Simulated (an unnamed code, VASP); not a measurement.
One calculation of Pb, two programs

The input INCAR:

```
SYSTEM = Pb
ALGO = Fast
EDIFF = 1E-7
ENCUT = 520
GGA = CA
GGA_COMPAT = .FALSE.
ISIF = 2
ISMEAR = -1
LASPH = .TRUE.
LCHARG = .FALSE.
LORBIT = 11
LORBMOM = .TRUE.
LREAL = .FALSE.
LSORBIT = .TRUE.
LWAVE = .FALSE.
MAGMOM = 0 0 0
NBANDS = 25
NELM = 150
PREC = Accurate
SIGMA = 0.05
```

KPOINTS

```
k-points
0
G
  9 9 9
  0 0 0
```

File POSCAR:

```
Pb
1.0
    0.0000000000      2.4244952108      2.4244952108
    2.4244952108      0.0000000000      2.4244952108
    2.4244952108      2.4244952108      0.0000000000
Pb
1
Direct
    0.0000000000      0.0000000000      0.0000000000
```

input.yaml

```yaml
crystal:
  lattice:
    - [0.0, 2.4244952108, 2.4244952108]
    - [2.4244952108, 0.0, 2.4244952108]
    - [2.4244952108, 2.4244952108, 0.0]
  atoms:
    - { symbol: Pb, position: [0.0, 0.0, 0.0] }
hamiltonian:
  xc: lda
  pseudopotentials: { kind: paw_fr }
magnetization:
  noncollinear: true
  spin_orbit: true
kpoints:
  mp_grid: { grid: [9, 9, 9] }
scf:
  occupations: { method: fermi_dirac, width: 0.05 }
output:
  forces: true
  stress: true
  eigenvalues: true
  write_density: true
  write_potential: true
  elf: true
  volumetric_format: npy
```

Alike in both runs: task single point; functional LDA; k mesh 9 × 9 × 9; occupations fermi-dirac, width 0.05 eV; non-collinear spin, spin-orbit coupling.

|  | VASP | unnamed code |
| --- | --- | --- |
| version | VASP 6.6.1 | unnamed code |
| potentials or method | VASP PAW LDA potentials, release 64 (Pb_d) | unnamed-code PAW |
| plane-wave cutoff (eV) | 520 | 420 |
| valence electrons in the cell | 14 | 14 |

The unnamed code gave:

- pressure (GPa): 0.8

What did VASP give for the same quantities?

Pressure (GPa): 1.0.

LDA's correlation is that of Perdew and Zunger in VASP and of Perdew and Wang (1992) in the unnamed code.

How long it took:

|  | VASP | unnamed code |
| --- | --- | --- |
| wall time | not given | 3.1 s |
| run on | 1 core | 2 threads |
| processor | AMD EPYC 9R45 (Zen 5) | Arm Neoverse V1 |
| launch command | `mpirun -np 1 vasp_ncl > vasp.out` | `dft run input.yaml --threads 2 --pin off --max-ram 5120MiB --backend cpu --events-out ev --progress --plain --runs-dir out` |

Each run was timed once on a shared host, so it is rough. A run may also have computed things that aren't shown. The unnamed code was a development build.
